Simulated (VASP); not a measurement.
# W in VASP: notebook

Runs on W. Level: LDA. Tasks: single point.

Program: VASP 6.6.1. These are calculated values, not measurements. Logs are shortened: lines on timing, memory, paths and dates and some standing lists are left out, and cuts for length are marked.

### 1 The cell of the first run

The cell holds a slab with vacuum, 6 atoms: a = 3.135 Å, b = 3.135 Å, c = 23.837 Å, α = 90.00°, β = 90.00°, γ = 90.00°.

### 2 Single point, LDA

Input file INCAR:

```
ALGO = Normal
DIPOL = 0.5 0.5 0.500
EDIFF = 1E-6
ENCUT = 520
GGA = CA
IDIPOL = 3
ISIF = 2
ISMEAR = -1
LASPH = True
LCHARG = False
LDIPOL = True
LREAL = False
LWAVE = False
NBANDS = 51
NELM = 100
PREC = Accurate
SIGMA = 0.08
```

Input file KPOINTS:

```
k-points
0
Gamma
  13 13 1
```

Input file POSCAR:

```
W
1.0
    3.1348320013      0.0000000000      0.0000000000
    0.0000000000      3.1348320013      0.0000000000
    0.0000000000      0.0000000000     23.8371000000
W
6
Direct
    0.2500000000      0.2500000000      0.3422583402
    0.7500000000      0.7500000000      0.4001772363
    0.2500000000      0.2500000000      0.4680108095
    0.7500000000      0.7500000000      0.5319891948
    0.2500000000      0.2500000000      0.5998227613
    0.7500000000      0.7500000000      0.6577416580
```

Potentials or basis: VASP PAW LDA potentials, release 64 (W_sv).

Command:

```bash
> cat potpaw_LDA.64/W_sv/POTCAR > POTCAR
> mpirun -np 1 vasp_std > vasp.out
```

OUTCAR:

```text
EDIFF = 1E-6
   ENCUT = 520
   GGA = CA
   ISIF = 2
   ISMEAR = -1
   LASPH = True
   LREAL = False
   NELM = 100
   PREC = Accurate

 ion  position               nearest neighbor table
   1  0.250  0.250  0.342-   2 2.61   2 2.61   2 2.61   2 2.61   3 3.00
   2  0.750  0.750  0.400-   1 2.61   1 2.61   1 2.61   1 2.61   3 2.74   3 2.74   3 2.74   3 2.74
                             4 3.14
   3  0.250  0.250  0.468-   4 2.69   4 2.69   4 2.69   4 2.69   2 2.74   2 2.74   2 2.74   2 2.74
                             1 3.00   5 3.14
   4  0.750  0.750  0.532-   3 2.69   3 2.69   3 2.69   3 2.69   5 2.74   5 2.74   5 2.74   5 2.74
                             6 3.00   2 3.14
   5  0.250  0.250  0.600-   6 2.61   6 2.61   6 2.61   6 2.61   4 2.74   4 2.74   4 2.74   4 2.74
                             3 3.14
   6  0.750  0.750  0.658-   5 2.61   5 2.61   5 2.61   5 2.61   4 3.00

  LATTYP: Found a simple tetragonal cell.
 ALAT       =     3.1348320013
 C/A-ratio  =     7.6039481510

  Lattice vectors:

 A1 = (   3.1348320013,   0.0000000000,   0.0000000000)
 A2 = (   0.0000000000,   3.1348320013,   0.0000000000)
 A3 = (   0.0000000000,   0.0000000000,  23.8371000000)

Analysis of symmetry for initial positions (statically):
=====================================================================
 Subroutine PRICEL returns:
 Original cell was already a primitive cell.

 Routine SETGRP: Setting up the symmetry group for a
 simple tetragonal supercell.

 Subroutine GETGRP returns: Found 16 space group operations
 (whereof  4 operations were pure point group operations)
 out of a pool of 16 trial point group operations.

The static configuration has the point symmetry C_2h.
 The point group associated with its full space group is D_4h.

Analysis of symmetry for dynamics (positions and initial velocities):
=====================================================================
 Subroutine PRICEL returns:
 Original cell was already a primitive cell.

 Routine SETGRP: Setting up the symmetry group for a
 simple tetragonal supercell.

 Subroutine GETGRP returns: Found 16 space group operations
 (whereof  4 operations were pure point group operations)
 out of a pool of 16 trial point group operations.

The dynamic configuration has the point symmetry C_2h.
 The point group associated with its full space group is D_4h.

 Subroutine INISYM returns: Found 16 space group operations
 (whereof  4 operations are pure point group operations),
 and found     1 'primitive' translations

----------------------------------------------------------------------------------------

                                     Primitive cell

  volume of cell :     234.2513

  direct lattice vectors                    reciprocal lattice vectors
     3.134832001  0.000000000  0.000000000     0.318996361  0.000000000  0.000000000
     0.000000000  3.134832001  0.000000000     0.000000000  0.318996361  0.000000000
     0.000000000  0.000000000 23.837100000     0.000000000  0.000000000  0.041951412

  length of vectors
     3.134832001  3.134832001 23.837100000     0.318996361  0.318996361  0.041951412

  position of ions in fractional coordinates (direct lattice)
     0.250000000  0.250000000  0.342258340
     0.750000000  0.750000000  0.400177236
     0.250000000  0.250000000  0.468010810
     0.750000000  0.750000000  0.531989195
     0.250000000  0.250000000  0.599822761
     0.750000000  0.750000000  0.657741658

  ion indices of the primitive-cell ions
   primitive index   ion index
                 1           1
                 2           2
                 3           3
                 4           4
                 5           5
                 6           6

----------------------------------------------------------------------------------------

 KPOINTS: k-points

Automatic generation of k-mesh.
 Grid dimensions read from file:
 generate k-points for:   13   13    1

 Generating k-lattice:

  Cartesian coordinates                     Fractional coordinates (reciprocal lattice)
     0.024538182  0.000000000  0.000000000     0.076923077  0.000000000  0.000000000
     0.000000000  0.024538182  0.000000000     0.000000000  0.076923077  0.000000000
     0.000000000  0.000000000  0.041951412     0.000000000  0.000000000  1.000000000

  Length of vectors
     0.024538182  0.024538182  0.041951412

  Shift w.r.t. Gamma in fractional coordinates (k-lattice)
     0.000000000  0.000000000  0.000000000

 Subroutine IBZKPT returns following result:
 ===========================================

 Found     28 irreducible k-points:

 Following reciprocal coordinates:
            Coordinates               Weight
  0.000000  0.000000  0.000000      1.000000
  0.076923  0.000000  0.000000      4.000000
  0.153846  0.000000  0.000000      4.000000
  0.230769  0.000000  0.000000      4.000000
  0.307692  0.000000  0.000000      4.000000
  0.384615  0.000000  0.000000      4.000000
[... 16 lines left out ...]
  0.307692  0.307692  0.000000      4.000000
  0.384615  0.307692  0.000000      8.000000
 [... further k-points ...]
   k-points           NKPTS =     28   k-points in BZ     NKDIM =     28   number of bands    NBANDS=     51
   number of dos      NEDOS =    301   number of ions     NIONS =      6
   total plane-waves  NPLWV = 103680
   dimension x,y,z NGX =    24 NGY =   24 NGZ =  180
   dimension x,y,z NGXF=    48 NGYF=   48 NGZF=  360
   ions per type =               6
   NGX,Y,Z   is equivalent  to a cutoff of  12.73, 12.73, 12.55 a.u.
   NGXF,Y,Z  is equivalent  to a cutoff of  25.46, 25.46, 25.11 a.u.
 SYSTEM =  unknown system
   PREC   = accura    normal or accurate (medium, high low for compatibility)
   ISTART =      0    job   : 0-new  1-cont  2-samecut
   ICHARG =      2    charge: 1-file 2-atom 10-const
   ISPIN  =      1    spin polarized calculation?
   LNONCOLLINEAR =      F non collinear calculations
   LSORBIT =      F    spin-orbit coupling
   LASPH  =      T    aspherical Exc in radial PAW
   ENCUT  =  520.0 eV  38.22 Ry    6.18 a.u.   5.83  5.83 44.32*2*pi/ulx,y,z
   NELM   =    100;   NELMIN=  2; NELMDL= -5     # of ELM steps
   EDIFF  = 0.1E-05   stopping-criterion for ELM
   LREAL  =      F    real-space projection
   EDIFFG = 0.1E-04   stopping-criterion for IOM
   NSW    =      0    number of steps for IOM
   IBRION =     -1    ionic relax: 0-MD 1-quasi-New 2-CG
   NFREE  =      0    steps in history (QN), initial steepest desc. (CG)
   ISIF   =      2    stress and relaxation
   ISYM   =      2    0-nonsym 1-usesym 2-fastsym
   POTIM  = 0.5000    time-step for ionic-motion
   TEBEG  =    0.0;   TEEND  =   0.0 temperature during run
   PSTRESS=    0.0 pullay stress
   NELECT =      84.0000    total number of electrons
   NUPDOWN=      -1.0000    fix difference up-down
   EMIN   =  10.00;   EMAX   =-10.00  energy-range for DOS
   EFERMI =   0.00;   METHOD = LEGACY
   ISMEAR =    -1;   SIGMA  =   0.08  broadening in eV -4-tet -1-fermi 0-gaus
   EFERMI_NEDOS =   21; number of points for ismear=-14 and -15
   IALGO  =     38    algorithm
   IMIX   =      4    mixing-type and parameters
     AMIX     =   0.40;   BMIX     =  1.00
     AMIX_MAG =   1.60;   BMIX_MAG =  1.00
  volume/ion in A,a.u.               =      39.04       263.47
  Fermi-wavevector in a.u.,A,eV,Ry     =   1.163074  2.197891 18.405154  1.352741
  Thomas-Fermi vector in A             =   2.299628
   LORBIT       =      0    0 simple, 1 ext, 2 COOP (PROOUT), +10 PAW based schemes
   GGA     = CA    functional components
   LHFCALC =     F    Hartree Fock is set to
   AEXX    =    0.0000 exact exchange contribution
   IVDW    =     0    specifies the selected vdW correction
   LEPSILON=     F    determine dielectric tensor
   LRPA    =     F    only Hartree local field effects (RPA)
 non-spin polarized calculation
  energy-cutoff  :      520.00
  volume of cell :      234.25
 maximum number of plane-waves:      6376
 NGX is ok and might be reduce to    24

 dipolmoment           0.000000      0.000000      0.000000 electrons x Angstroem

 number of electron      84.0000011 magnetization

 dipolmoment           0.000000      0.000000     -0.000000 electrons x Angstroem

 Free energy of the ion-electron system (eV)
  ---------------------------------------------------
  ext. energy  EPLUGINS =         0.00000000
  ---------------------------------------------------
  free energy    TOTEN  =       -79.28694657 eV

  energy without entropy =      -79.16614976  energy(sigma->0) =      -79.22654817

 E-fermi :   1.9384     XC(G=0):  -6.5071

 val. band max:        1.9248025482   @ k =   0.3077   0.0000   0.0000
 cond. band min:       1.9522728053   @ k =   0.3846   0.2308   0.0000
 fundamental gap:      0.0274702572
 Fermi energy:         1.9384445863

 k-point     1 :       0.0000    0.0000    0.0000
  band No.  band energies     occupation
      1     -71.5184      2.00000
      2     -71.4437      2.00000
      3     -71.3949      2.00000
      4     -71.3211      2.00000
      5     -71.1959      2.00000
      6     -71.1923      2.00000
[... 43 lines left out ...]
     50       4.2420      0.00000
     51       4.2420      0.00000

 k-point     2 :       0.0769    0.0000    0.0000
  band No.  band energies     occupation
      1     -71.5143      2.00000
      2     -71.4400      2.00000
      3     -71.3923      2.00000
      4     -71.3223      2.00000
      5     -71.1986      2.00000
      6     -71.1953      2.00000
[... 43 lines left out ...]
     50       4.0222      0.00000
     51       4.0824      0.00000

 k-point     3 :       0.1538    0.0000    0.0000
  band No.  band energies     occupation
      1     -71.5023      2.00000
      2     -71.4293      2.00000
      3     -71.3849      2.00000
      4     -71.3257      2.00000
      5     -71.2067      2.00000
      6     -71.2043      2.00000
[... 1123 lines left out ...]
     50       4.8045      0.00000
     51       4.8498      0.00000

 k-point    24 :       0.3846    0.3077    0.0000
  band No.  band energies     occupation
      1     -71.4127      2.00000
      2     -71.3813      2.00000
      3     -71.3236      2.00000
      4     -71.3229      2.00000
      5     -71.2643      2.00000
      6     -71.2643      2.00000
[... 43 lines left out ...]
     50       5.0672      0.00000
     51       5.1427      0.00000

 [... further k-points ...]

------------------------ aborting loop because EDIFF is reached ----------------------------------------

 vacuum level on the upper side and lower side of the slab       (xc-potential included)        -0.115        -0.115

  FORCE on cell =-STRESS in cart. coord.  units (eV):
  Direction    XX          YY          ZZ          XY          YZ          ZX
  --------------------------------------------------------------------------------------
  -------------------------------------------------------------------------------------
  Total       -2.5407788     -2.5407788      0.9378415      0.0000000      0.0000000     -0.0000000
  in kB      -17.3778275    -17.3778275      6.4144302      0.0000000      0.0000000     -0.0000000
  external PRESSURE =      -9.4470749 kB  Pullay stress =       0.0000000 kB

 VOLUME and BASIS-vectors are now :
 -----------------------------------------------------------------------------
  energy-cutoff  :      520.00
  volume of cell :      234.25
      direct lattice vectors                 reciprocal lattice vectors
     3.134832001  0.000000000  0.000000000     0.318996361  0.000000000  0.000000000
     0.000000000  3.134832001  0.000000000     0.000000000  0.318996361  0.000000000
     0.000000000  0.000000000 23.837100000     0.000000000  0.000000000  0.041951412

 POSITION                                       TOTAL-FORCE (eV/Angst)
 -----------------------------------------------------------------------------------
      0.78371      0.78371      8.15845         0.000000     -0.000000     -0.144976
      2.35112      2.35112      9.53906         0.000000     -0.000000      0.024479
      0.78371      0.78371     11.15602        -0.000000     -0.000000     -0.022632
      2.35112      2.35112     12.68108         0.000000      0.000000      0.022632
      0.78371      0.78371     14.29804         0.000000      0.000000     -0.024479
      2.35112      2.35112     15.67865        -0.000000      0.000000      0.144976
 -----------------------------------------------------------------------------------
    total drift:                                0.000000      0.000000     -0.000007

  FREE ENERGIE OF THE ION-ELECTRON SYSTEM (eV)
  ---------------------------------------------------
  free  energy   TOTEN  =       -79.2869465693 eV

  energy  without entropy=      -79.1661497642  energy(sigma->0) =      -79.22654817

 vacuum level on the upper side and lower side of the slab         6.279         6.279
```

It took 7 min on 1 thread of Intel Xeon Platinum 8559C (Emerald Rapids), shared host; peak memory 0.38 GiB.

Results:

```
Free energy            : -79.2869 eV
Largest force          : 0.145 eV/Å
Band gap on the k mesh : zero (bands 42 and 43 overlap by 2.09 eV)
```

Forces in eV/Å, atoms in the order of the input:
```
W    0.000  0.000 -0.145
W    0.000  0.000  0.024
W    0.000  0.000 -0.023
W    0.000  0.000  0.023
W    0.000  0.000 -0.024
W    0.000  0.000  0.145
```

Levels at points of the mesh, in eV from the Fermi level:
```
           k point  band 39  band 40  band 41  band 42  band 43  band 44  band 45  band 46
(0.00, 0.00, 0.00)    -0.81    -0.52    -0.24    -0.24    -0.24    -0.22     0.60     0.60
```

Caveat: spin-orbit coupling is left out, which moves the levels of the heavy elements.

### 3 Single point, LDA

Input file INCAR:

```
PREC = Accurate ; ENCUT = 520
EDIFF = 1E-6 ; ISMEAR = -1
SIGMA = 0.08 ; LREAL = False
LASPH = True ; NELM = 80
ALGO = Normal ; ISIF = 2
LWAVE = False ; LCHARG = True
LDIPOL = True ; IDIPOL = 3
DIPOL = 0.5 0.5 0.500 ; LELF = True
LVHAR = True ; LVACPOTAV = True
NBANDS = 51
```

Input file KPOINTS:

```
Automatic mesh
0
Gamma
  13 13 1
```

POSCAR is that of step 2.

Potentials or basis: VASP PAW LDA potentials, release 64 (W_sv).

Command:

```bash
> cat potpaw_LDA.64/W_sv/POTCAR > POTCAR
> mpirun -np 1 vasp_std > vasp.out
```

Wall time 7.3 min (1 thread of Intel Xeon Platinum 8559C (Emerald Rapids), shared host); peak memory 0.38 GiB.

The run converged. Its results:

| Quantity | Value |
| --- | --- |
| Free energy | -79.2869 eV |
| Largest force | 0.145 eV/Å |
| Band gap on the k mesh | zero (bands 42 and 43 overlap by 2.09 eV) |

Forces on the atoms (eV/Å):
```
W    0.000  0.000 -0.145
W    0.000  0.000  0.024
W    0.000  0.000 -0.023
W    0.000  0.000  0.023
W    0.000  0.000 -0.024
W    0.000  0.000  0.145
```

Levels at points of the mesh, in eV from the Fermi level:
```
           k point  band 39  band 40  band 41  band 42  band 43  band 44  band 45  band 46
(0.00, 0.00, 0.00)    -0.81    -0.52    -0.24    -0.24    -0.24    -0.22     0.60     0.60
```

Caveat: spin-orbit coupling is left out, which moves the levels of the heavy elements.

The gap in the log of VASP goes by the Fermi energy; the results here count the filled bands.